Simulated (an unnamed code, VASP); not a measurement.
# Two plane-wave programs on CaO

File INCAR:

```
SYSTEM = CaO
PREC = Accurate
ENCUT = 520
EDIFF = 1E-7
ISMEAR = 0
SIGMA = 0.01
LREAL = .False.
LASPH = .True.
NELM = 80
ALGO = Normal
ISIF = 2
LWAVE = .False.
LCHARG = .False.
NBANDS = 15
```

KPOINTS

```
regular mesh
0
Gamma
  10 10 10
  0 0 0
```

File POSCAR:

```
CaO
1.0
    0.0000000000      2.3975473881      2.3975473881
    2.3975473881      0.0000000000      2.3975473881
    2.3975473881      2.3975473881      0.0000000000
Ca O
1 1
Direct
    0.0000000000      0.0000000000      0.0000000000
    0.5000000000      0.5000000000      0.5000000000
```

Input for the unnamed code:

```yaml
crystal:
  lattice:
    - [0.0, 2.3975473881, 2.3975473881]
    - [2.3975473881, 0.0, 2.3975473881]
    - [2.3975473881, 2.3975473881, 0.0]
  atoms:
    - { symbol: Ca, position: [0.0, 0.0, 0.0] }
    - { symbol: O, position: [0.5, 0.5, 0.5] }
kpoints:
  mp_grid: { grid: [10, 10, 10] }
  band_path:
    path:
      - [0.0, 0.0, 0.0]
      - [0.5, 0.0, 0.5]
      - [0.625, 0.25, 0.625]
      - [0.375, 0.375, 0.75]
      - [0.5, 0.5, 0.5]
      - [0.5, 0.25, 0.75]
    npoints: 1
hamiltonian:
  xc: lda
scf:
  occupations: { method: fixed }
  n_extra_bands: 4
output:
  forces: true
  stress: true
  eigenvalues: true
  write_density: true
  write_potential: true
  elf: true
  volumetric_format: npy
```

Alike in both runs: task single point; functional LDA; k mesh 10 × 10 × 10; no spin polarisation.

|  | VASP | unnamed code |
| --- | --- | --- |
| version | VASP 6.6.1 | unnamed code |
| potentials or method | VASP PAW LDA potentials, release 64 (Ca_sv, O) | plane waves, PAW |
| plane-wave cutoff (eV) | 520 | 420 |
| occupations | gaussian, width 0.01 eV | fixed |
| valence electrons in the cell | 16 | 16 |

```csv
,VASP,unnamed code,unnamed code less VASP
gap on the k mesh at the Fermi level (eV),3.46,3.48,+0.028
pressure (GPa),-5.5,-6.3,-0.78
```

LDA's correlation is that of Perdew and Zunger in VASP and of Perdew and Wang (1992) in the unnamed code.

Run times:

- unnamed code: 1.2 s of wall time on 1 thread of an Intel Xeon 6975P-C (Granite Rapids), started by `dft run input.yaml --threads 1 --pin off --max-ram 2304MiB --backend cpu --events-out ev --progress --plain --runs-dir out`.

Each run was timed once on a shared host, so it is rough. A time includes anything else that the run computed. The unnamed code was a development build. These times show the scale of the cost.
